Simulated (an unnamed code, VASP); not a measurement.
# Two plane-wave programs on SnTe

```xyz
2
Lattice="0.0000 3.3100 3.3100 3.3100 0.0000 3.3100 3.3100 3.3100 0.0000" Properties=species:S:1:pos:R:3 pbc="T T T"
Sn    0.0000    0.0000    0.0000
Te    3.3100    3.3100    3.3100
```

Alike in both runs: task single point; functional PBE; k mesh 10 × 10 × 10; occupations gaussian, width 0.01 eV; no spin polarisation.

|  | VASP | unnamed code |
| --- | --- | --- |
| version | VASP 6.6.1 | unnamed code |
| potentials or method | VASP PAW PBE potentials, release 64 (Sn_d, Te) | scalar-relativistic, plane waves, PAW |
| plane-wave cutoff (eV) | 500 | 420 |
| valence electrons in the cell | 20 | 30 |

|  | VASP | unnamed code | unnamed code less VASP |
| --- | --- | --- | --- |
| gap on the k mesh at the Fermi level (eV) | 0.29 | 0.29 | +0.001 |
| least direct gap on the mesh (eV) | 0.29 | 0.29 | +0.001 |
| pressure (GPa) | -3.2 | -3.2 | +0.05 |

VASP's potentials hold 20 valence electrons a cell and the unnamed code's 30, so a difference there can come from the potentials and not from the codes.

Spin-orbit coupling is off throughout.

Run times:

- unnamed code: 3.1 s of wall time on 1 thread of an Intel Xeon Platinum 8375C (Ice Lake), started by `dft run input.yaml --threads 1 --pin off --max-ram 2560MiB --backend cpu --events-out ev --progress --plain --runs-dir out`.

Each time is that of a single run on a host shared with other jobs, which can slow it. A run may also have computed things that aren't shown. The unnamed code was a development build.
